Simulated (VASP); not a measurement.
# TlBi (rocksalt type) (Fm-3m) in VASP: electric field gradients with LDA

Aim: the electric field gradients of TlBi (rocksalt type) with LDA.

All numbers are computed with VASP 6.6.1; they aren't measurements. Logs are shortened: lines on timing, memory, paths and dates and some standing lists are left out, and cuts for length are marked.

### Step 1. The cell of the first run

Symmetry: Fm-3m, No. 225, cubic system. Conventional cell: a = 6.446 Å, b = 6.446 Å, c = 6.446 Å, α = 90.00°, β = 90.00°, γ = 90.00°. Tl (site symmetry m-3m) has 6 Bi at 3.22 Å within 4.2 Å. Within 4.2 Å of Bi (site symmetry m-3m) lie 6 Tl at 3.22 Å.

### Step 2. Electric field gradients, LDA

INCAR

```
SYSTEM = TlBi
  PREC = Accurate
  ENCUT = 520
  EDIFF = 1E-8
  ISMEAR = -1
  SIGMA = 0.05
  LREAL = .FALSE.
  LASPH = .TRUE.
  NELM = 100
  ALGO = Normal
  ISIF = 2
  LWAVE = .FALSE.
  LCHARG = .FALSE.
  GGA = CA
  LEFG = .TRUE.
  NBANDS = 21
```

KPOINTS

```
regular mesh
0
G
  9 9 9
  0 0 0
```

POSCAR

```
TlBi
1.0
    0.0000000000      3.2230284881      3.2230284881
    3.2230284881      0.0000000000      3.2230284881
    3.2230284881      3.2230284881      0.0000000000
Tl Bi
1 1
Direct
    0.0000000000      0.0000000000      0.0000000000
    0.5000000000      0.5000000000      0.5000000000
```

Potentials or basis: VASP PAW LDA potentials, release 64 (Tl_d, Bi_d).

Launch:

```
> cat potpaw_LDA.64/Tl_d/POTCAR potpaw_LDA.64/Bi_d/POTCAR > POTCAR
> mpirun -np 1 vasp_std > vasp.out
```

OUTCAR:

```text
SYSTEM = TlBi
   PREC = Accurate
   ENCUT = 520
   EDIFF = 1E-8
   ISMEAR = -1
   LREAL = .FALSE.
   LASPH = .TRUE.
   NELM = 100
   ISIF = 2
   GGA = CA

 ion  position               nearest neighbor table
   1  0.000  0.000  0.000-   2 3.22   2 3.22   2 3.22   2 3.22   2 3.22   2 3.22
   2  0.500  0.500  0.500-   1 3.22   1 3.22   1 3.22   1 3.22   1 3.22   1 3.22

  LATTYP: Found a face centered cubic cell.
 ALAT       =     6.4460569762

  Lattice vectors:

 A1 = (   0.0000000000,   3.2230284881,   3.2230284881)
 A2 = (   3.2230284881,   0.0000000000,   3.2230284881)
 A3 = (   3.2230284881,   3.2230284881,   0.0000000000)

Analysis of symmetry for initial positions (statically):
=====================================================================
 Subroutine PRICEL returns:
 Original cell was already a primitive cell.

 Routine SETGRP: Setting up the symmetry group for a
 face centered cubic supercell.

 Subroutine GETGRP returns: Found 48 space group operations
 (whereof 48 operations were pure point group operations)
 out of a pool of 48 trial point group operations.

The static configuration has the point symmetry O_h .

Analysis of symmetry for dynamics (positions and initial velocities):
=====================================================================
 Subroutine PRICEL returns:
 Original cell was already a primitive cell.

 Routine SETGRP: Setting up the symmetry group for a
 face centered cubic supercell.

 Subroutine GETGRP returns: Found 48 space group operations
 (whereof 48 operations were pure point group operations)
 out of a pool of 48 trial point group operations.

The dynamic configuration has the point symmetry O_h .

 Subroutine INISYM returns: Found 48 space group operations
 (whereof 48 operations are pure point group operations),
 and found     1 'primitive' translations

----------------------------------------------------------------------------------------

                                     Primitive cell

  volume of cell :      66.9611

  direct lattice vectors                    reciprocal lattice vectors
     0.000000000  3.223028488  3.223028488    -0.155133596  0.155133596  0.155133596
     3.223028488  0.000000000  3.223028488     0.155133596 -0.155133596  0.155133596
     3.223028488  3.223028488  0.000000000     0.155133596  0.155133596 -0.155133596

  length of vectors
     4.558050600  4.558050600  4.558050600     0.268699271  0.268699271  0.268699271

  position of ions in fractional coordinates (direct lattice)
     0.000000000  0.000000000  0.000000000
     0.500000000  0.500000000  0.500000000

  ion indices of the primitive-cell ions
   primitive index   ion index
                 1           1
                 2           2

----------------------------------------------------------------------------------------

 KPOINTS: regular mesh

Automatic generation of k-mesh.
 Grid dimensions read from file:
 generate k-points for:    9    9    9

 Generating k-lattice:

  Cartesian coordinates                     Fractional coordinates (reciprocal lattice)
    -0.017237066  0.017237066  0.017237066     0.111111111  0.000000000  0.000000000
     0.017237066 -0.017237066  0.017237066     0.000000000  0.111111111  0.000000000
     0.017237066  0.017237066 -0.017237066     0.000000000  0.000000000  0.111111111

  Length of vectors
     0.029855475  0.029855475  0.029855475

  Shift w.r.t. Gamma in fractional coordinates (k-lattice)
     0.000000000  0.000000000  0.000000000

 Subroutine IBZKPT returns following result:
 ===========================================

 Found     35 irreducible k-points:

 Following reciprocal coordinates:
            Coordinates               Weight
  0.000000  0.000000  0.000000      1.000000
  0.111111  0.000000  0.000000      8.000000
  0.222222  0.000000  0.000000      8.000000
  0.333333  0.000000  0.000000      8.000000
  0.444444  0.000000  0.000000      8.000000
  0.111111  0.111111  0.000000      6.000000
[... 16 lines left out ...]
 -0.333333  0.333333  0.000000     12.000000
  0.444444  0.444444  0.000000      6.000000
 [... further k-points ...]
   k-points           NKPTS =     35   k-points in BZ     NKDIM =     35   number of bands    NBANDS=     21
   number of dos      NEDOS =    301   number of ions     NIONS =      2
   total plane-waves  NPLWV =  46656
   dimension x,y,z NGX =    36 NGY =   36 NGZ =   36
   dimension x,y,z NGXF=    72 NGYF=   72 NGZF=   72
   ions per type =               1   1
   NGX,Y,Z   is equivalent  to a cutoff of  13.13, 13.13, 13.13 a.u.
   NGXF,Y,Z  is equivalent  to a cutoff of  26.26, 26.26, 26.26 a.u.
 SYSTEM =  TlBi
   PREC   = accura    normal or accurate (medium, high low for compatibility)
   ISTART =      0    job   : 0-new  1-cont  2-samecut
   ICHARG =      2    charge: 1-file 2-atom 10-const
   ISPIN  =      1    spin polarized calculation?
   LNONCOLLINEAR =      F non collinear calculations
   LSORBIT =      F    spin-orbit coupling
   LASPH  =      T    aspherical Exc in radial PAW
   ENCUT  =  520.0 eV  38.22 Ry    6.18 a.u.   8.47  8.47  8.47*2*pi/ulx,y,z
   NELM   =    100;   NELMIN=  2; NELMDL= -5     # of ELM steps
   EDIFF  = 0.1E-07   stopping-criterion for ELM
   LREAL  =      F    real-space projection
   EDIFFG = 0.1E-06   stopping-criterion for IOM
   NSW    =      0    number of steps for IOM
   IBRION =     -1    ionic relax: 0-MD 1-quasi-New 2-CG
   NFREE  =      0    steps in history (QN), initial steepest desc. (CG)
   ISIF   =      2    stress and relaxation
   ISYM   =      2    0-nonsym 1-usesym 2-fastsym
   POTIM  = 0.5000    time-step for ionic-motion
   TEBEG  =    0.0;   TEEND  =   0.0 temperature during run
   PSTRESS=    0.0 pullay stress
   NELECT =      28.0000    total number of electrons
   NUPDOWN=      -1.0000    fix difference up-down
   EMIN   =  10.00;   EMAX   =-10.00  energy-range for DOS
   EFERMI =   0.00;   METHOD = LEGACY
   ISMEAR =    -1;   SIGMA  =   0.05  broadening in eV -4-tet -1-fermi 0-gaus
   EFERMI_NEDOS =   21; number of points for ismear=-14 and -15
   IALGO  =     38    algorithm
   IMIX   =      4    mixing-type and parameters
     AMIX     =   0.40;   BMIX     =  1.00
     AMIX_MAG =   1.60;   BMIX_MAG =  1.00
  volume/ion in A,a.u.               =      33.48       225.94
  Fermi-wavevector in a.u.,A,eV,Ry     =   1.224203  2.313408 20.390677  1.498672
  Thomas-Fermi vector in A             =   2.359286
   LORBIT       =      0    0 simple, 1 ext, 2 COOP (PROOUT), +10 PAW based schemes
   GGA     = CA    functional components
   LHFCALC =     F    Hartree Fock is set to
   AEXX    =    0.0000 exact exchange contribution
   IVDW    =     0    specifies the selected vdW correction
   LEPSILON=     F    determine dielectric tensor
   LRPA    =     F    only Hartree local field effects (RPA)
 non-spin polarized calculation
  energy-cutoff  :      520.00
  volume of cell :       66.96
 maximum number of plane-waves:      1823
 NGX is ok and might be reduce to    36
   NGX = 17   NGY = 17   NGZ = 17

 number of electron      28.0000006 magnetization

 Free energy of the ion-electron system (eV)
  ---------------------------------------------------
  ext. energy  EPLUGINS =         0.00000000
  ---------------------------------------------------
  free energy    TOTEN  =        -7.13386136 eV

  energy without entropy =       -7.12338355  energy(sigma->0) =       -7.12862246

 E-fermi :   5.4083     XC(G=0):  -9.8681

 val. band max:        5.3867205882   @ k =  -0.4444   0.2222   0.0000
 cond. band min:       5.4198178358   @ k =   0.3333   0.2222   0.1111
 fundamental gap:      0.0330972476
 Fermi energy:         5.4082929206

 k-point     1 :       0.0000    0.0000    0.0000
  band No.  band energies     occupation
      1     -17.0969      2.00000
      2     -17.0969      2.00000
      3     -17.0782      2.00000
      4     -17.0782      2.00000
      5     -17.0782      2.00000
      6      -6.3263      2.00000
[... 13 lines left out ...]
     20      12.2534      0.00000
     21      12.2534      0.00000

 k-point     2 :       0.1111    0.0000    0.0000
  band No.  band energies     occupation
      1     -17.0965      2.00000
      2     -17.0965      2.00000
      3     -17.0778      2.00000
      4     -17.0774      2.00000
      5     -17.0774      2.00000
      6      -6.2257      2.00000
[... 13 lines left out ...]
     20      12.4900      0.00000
     21      12.4900      0.00000

 k-point     3 :       0.2222    0.0000    0.0000
  band No.  band energies     occupation
      1     -17.0954      2.00000
      2     -17.0954      2.00000
      3     -17.0769      2.00000
      4     -17.0753      2.00000
      5     -17.0753      2.00000
      6      -5.9441      2.00000
[... 13 lines left out ...]
     20      13.1353      0.00000
     21      13.1353      0.00000

 k-point     4 :       0.3333    0.0000    0.0000
  band No.  band energies     occupation
      1     -17.0943      2.00000
      2     -17.0943      2.00000
      3     -17.0759      2.00000
      4     -17.0727      2.00000
      5     -17.0727      2.00000
      6      -5.8234      2.00000
[... 13 lines left out ...]
     20      14.1475      0.00000
     21      14.1475      0.00000

 k-point     5 :       0.4444    0.0000    0.0000
  band No.  band energies     occupation
      1     -17.0937      2.00000
      2     -17.0937      2.00000
      3     -17.0752      2.00000
      4     -17.0708      2.00000
      5     -17.0708      2.00000
      6      -5.8413      2.00000
[... 13 lines left out ...]
     20      15.4716      0.00000
     21      15.4716      0.00000
[... 382 lines left out ...]
     20      16.1529      0.00000
     21      16.4115      0.00000

 k-point    22 :      -0.4444    0.3333    0.0000
  band No.  band energies     occupation
      1     -17.0996      2.00000
      2     -17.0917      2.00000
      3     -17.0785      2.00000
      4     -17.0686      2.00000
      5     -17.0676      2.00000
      6      -6.3259      2.00000
[... 13 lines left out ...]
     20      15.4236      0.00000
     21      15.5206      0.00000

 k-point    23 :      -0.3333    0.3333    0.0000
  band No.  band energies     occupation
      1     -17.0982      2.00000
      2     -17.0917      2.00000
      3     -17.0753      2.00000
      4     -17.0706      2.00000
      5     -17.0689      2.00000
      6      -6.2340      2.00000
[... 13 lines left out ...]
     20      14.5300      0.00000
     21      14.6865      0.00000

 k-point    24 :       0.4444    0.4444    0.0000
  band No.  band energies     occupation
      1     -17.1017      2.00000
      2     -17.0918      2.00000
      3     -17.0820      2.00000
      4     -17.0665      2.00000
      5     -17.0665      2.00000
      6      -6.4351      2.00000
[... 13 lines left out ...]
     20      16.5941      0.00000
     21      16.6643      0.00000

 [... further k-points ...]

------------------------ aborting loop because EDIFF is reached ----------------------------------------

  FORCE on cell =-STRESS in cart. coord.  units (eV):
  Direction    XX          YY          ZZ          XY          YZ          ZX
  --------------------------------------------------------------------------------------
  -------------------------------------------------------------------------------------
  Total       -1.6343281     -1.6343281     -1.6343281      0.0000000     -0.0000000     -0.0000000
  in kB      -39.1045606    -39.1045606    -39.1045606      0.0000000     -0.0000000     -0.0000000
  external PRESSURE =     -39.1045606 kB  Pullay stress =       0.0000000 kB

 VOLUME and BASIS-vectors are now :
 -----------------------------------------------------------------------------
  energy-cutoff  :      520.00
  volume of cell :       66.96
      direct lattice vectors                 reciprocal lattice vectors
     0.000000000  3.223028488  3.223028488    -0.155133596  0.155133596  0.155133596
     3.223028488  0.000000000  3.223028488     0.155133596 -0.155133596  0.155133596
     3.223028488  3.223028488  0.000000000     0.155133596  0.155133596 -0.155133596

 POSITION                                       TOTAL-FORCE (eV/Angst)
 -----------------------------------------------------------------------------------
      0.00000      0.00000      0.00000         0.000000      0.000000     -0.000000
      3.22303      3.22303      3.22303        -0.000000     -0.000000      0.000000
 -----------------------------------------------------------------------------------
    total drift:                                0.000000      0.000000      0.000000

  FREE ENERGIE OF THE ION-ELECTRON SYSTEM (eV)
  ---------------------------------------------------
  free  energy   TOTEN  =        -7.1338613598 eV

  energy  without entropy=       -7.1233835508  energy(sigma->0) =       -7.12862246

 Electric field gradients (V/A^2)
---------------------------------------------------------------------
 ion       V_xx      V_yy      V_zz      V_xy      V_xz      V_yz
---------------------------------------------------------------------
   1      -0.000     0.000     0.000     0.000     0.000     0.000
   2       0.000    -0.000    -0.000    -0.000    -0.000    -0.000
---------------------------------------------------------------------

 Electric field gradients after diagonalization (V/A^2)
 (convention: |V_zz| > |V_xx| > |V_yy|)
----------------------------------------------------------------------
 ion       V_xx      V_yy      V_zz     asymmetry (V_yy - V_xx)/ V_zz
----------------------------------------------------------------------
   1      -0.000    -0.000     0.000       0.000
   2       0.000     0.000    -0.000       0.000
----------------------------------------------------------------------

           NMR quadrupolar parameters

 Cq : quadrupolar parameter    Cq=e*Q*V_zz/h
 eta: asymmetry parameters     (V_yy - V_xx)/ V_zz
 Q  : nuclear electric quadrupole moment in mb (millibarn)
----------------------------------------------------------------------
 ion       Cq(MHz)       eta       Q (mb)
----------------------------------------------------------------------
   1       0.000       0.000       1.000
   2      -0.000       0.000       1.000
----------------------------------------------------------------------
```

Run time: 32 s. Hardware: 1 thread of AMD EPYC 7R13 (Zen 3), shared host; peak memory 0.17 GiB.

What came out:

| Item | Value |
| --- | --- |
| Free energy | -7.1339 eV |
| Pressure | -3.9 GPa |
| Band gap on the k mesh | zero (bands 14 and 15 overlap by 2.49 eV) |
| Largest electric field gradient by atom | zero within the noise of the run |

Caveat: the cell stands under tension; spin-orbit coupling is left out, which moves the levels of the heavy elements.
